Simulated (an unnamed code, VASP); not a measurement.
# One calculation of BeSe4, two programs

```xyz
5
Lattice="3.9484 -4.2003 0.0000 3.9484 4.2003 0.0000 0.0000 0.0000 3.5132" Properties=species:S:1:pos:R:3 pbc="T T T"
Be    0.0000    0.0000    0.0000
Se    2.2085    0.0000    0.0000
Se    3.9484    2.6752    1.7566
Se    3.9484   -2.6752    1.7566
Se    5.6884    0.0000    0.0000
```

Change from the starting cell: species swapped into the OsCl4 type (Cmmm, No. 65).

Alike in both runs: task relaxation of cell and atoms; functional PBE; k mesh 4 × 4 × 6; occupations gaussian, width 0.1 eV; no spin polarisation.

|  | VASP | unnamed code |
| --- | --- | --- |
| version | VASP 6.6.1 | unnamed code |
| potentials or method | VASP PAW PBE potentials, release 64 (Be, Se), cutoff 600 eV | scalar-relativistic, plane waves, PAW |
| valence electrons in the cell | 26 | 66 |

VASP gave:

```
gap on the k mesh at the Fermi level, each at its own relaxed structure (eV) : none
relaxed volume (Å³/atom)                                                     : 27.32
relaxed length of the cell vector where the two differ most in proportion (Å)              : 6.281
```

Question: Which values does the unnamed code return?

Answer: gap on the k mesh at the Fermi level, each at its own relaxed structure (eV): none; relaxed volume (Å³/atom): 26.33; relaxed length of the cell vector where the two differ most in proportion (Å): 6.150.

A gap of «none» marks a metal or a gap that the smearing closes. VASP's potentials hold 26 valence electrons a cell and the unnamed code's 66, so a difference there can come from the potentials and not from the codes.

Noted on VASP's run: the volume moved by over 15 %.

Run times:

|  | VASP | unnamed code |
| --- | --- | --- |
| wall time | not given | 188 s |
| run on | 1 core | 1 thread |
| processor | Intel Xeon 6975P-C (Granite Rapids) | Arm Neoverse N1 |
| launch command | `mpirun -np 1 vasp_std > vasp.out` | `dft run input.yaml --threads 1 --pin off --max-ram 2560MiB --backend cpu --events-out ev --progress --plain --runs-dir out` |

Each run was timed once on a shared host, so it is rough. The unnamed code's time covers its whole relaxation, of 13 steps. The unnamed code was a development build.
